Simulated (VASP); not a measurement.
Input of a VASP 6.6.1 run:

File INCAR:

```
PREC = Accurate ; ENCUT = 520
EDIFF = 1E-6 ; ISMEAR = 0
SIGMA = 0.1 ; LREAL = False
LASPH = True ; NELM = 80
ALGO = Normal ; ISIF = 2
LWAVE = False ; LCHARG = True
GGA = PE ; LELF = True
LVHAR = True ; NBANDS = 21
```

KPOINTS

```
regular mesh
0
Gamma
  6 6 6
```

Contents of POSCAR:

```
AlB2As3
1.0
   -2.2734454770      2.2734454770      4.3788034061
    2.2734454770     -2.2734454770      4.3788034061
    2.2734454770      2.2734454770     -4.3788034061
Al B As
1 2 3
Direct
    0.0000000000      0.0000000000      0.0000000000
    0.5000000000      0.0000000000      0.5000000000
    0.0000000000      0.5000000000      0.5000000000
    0.7500000000      0.2500000000      0.5000000000
    0.2500000000      0.7500000000      0.5000000000
    0.5000000000      0.5000000000      0.0000000000
```

Potentials or basis: VASP PAW PBE potentials, release 64 (Al, B, As).

The run is started by

```console
$ cat potpaw_PBE.64/Al/POTCAR potpaw_PBE.64/B/POTCAR potpaw_PBE.64/As/POTCAR > POTCAR
$ mpirun -np 1 vasp_std > vasp.out
```

Problem. What does it give for the band gap on the k mesh?

Solution. Zero (bands 12 and 13 overlap by 1.95 eV).

Problem. Estimate the pressure.

Solution. 0.1 GPa.

Stress tensor (GPa, compression positive):
```
0.15 0.00 0.00
0.00 0.15 0.00
0.00 0.00 0.06
```

Time and hardware: the PBE single point behind this (6 atoms in its input) needed 37 s of wall time on one MPI rank of AMD EPYC 9R45 (Zen 5). The host was shared with other jobs, which can slow a run.
